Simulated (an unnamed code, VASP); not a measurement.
# WS2 in VASP and in the unnamed code

```
W S
1.0
     3.11670    0.00000    0.00000
    -1.55835    2.75423    0.00000
     0.00000    0.00000   30.83257
W S
1 2
Cartesian
  0.0000 1.8401 9.0000
  1.5584 0.9161 10.5703
  1.5584 0.9161 7.4297
```

Change from the starting cell: uniaxial_x strain -2.0%.

Alike in both runs: task single point; functional r2SCAN; k mesh 12 × 12 × 1; no spin polarisation.

|  | VASP | unnamed code |
| --- | --- | --- |
| version | VASP 6.6.1 | unnamed code |
| potentials or method | VASP PAW PBE potentials, release 64 (W_sv, S) | plane waves, PAW |
| plane-wave cutoff (eV) | 520 | 500 |
| occupations | gaussian, width 0.01 eV | fixed |
| valence electrons in the cell | 26 | 26 |

```tsv
	VASP	unnamed code	unnamed code less VASP
gap on the k mesh at the Fermi level (eV)	2.08	2.07	-0.004
rms of the force components (eV/Å)	0.011	0.000	-0.0105
```

VASP's potentials were made for PBE, not for r2SCAN. Atom by atom the forces differ by 0.011 eV/Å (rms over components).

Neither program's run includes spin-orbit coupling.

Cost of the runs:

- unnamed code: 21 s of wall time on 2 threads of an AMD EPYC 7R13 (Zen 3), started by `dft run input.yaml --threads 2 --pin off --max-ram 20275MiB --backend cpu --events-out ev --progress --plain --runs-dir out`.

Each time is that of a single run on a shared host, so it is rough. A time includes anything else that the run computed. The unnamed code was a development build.
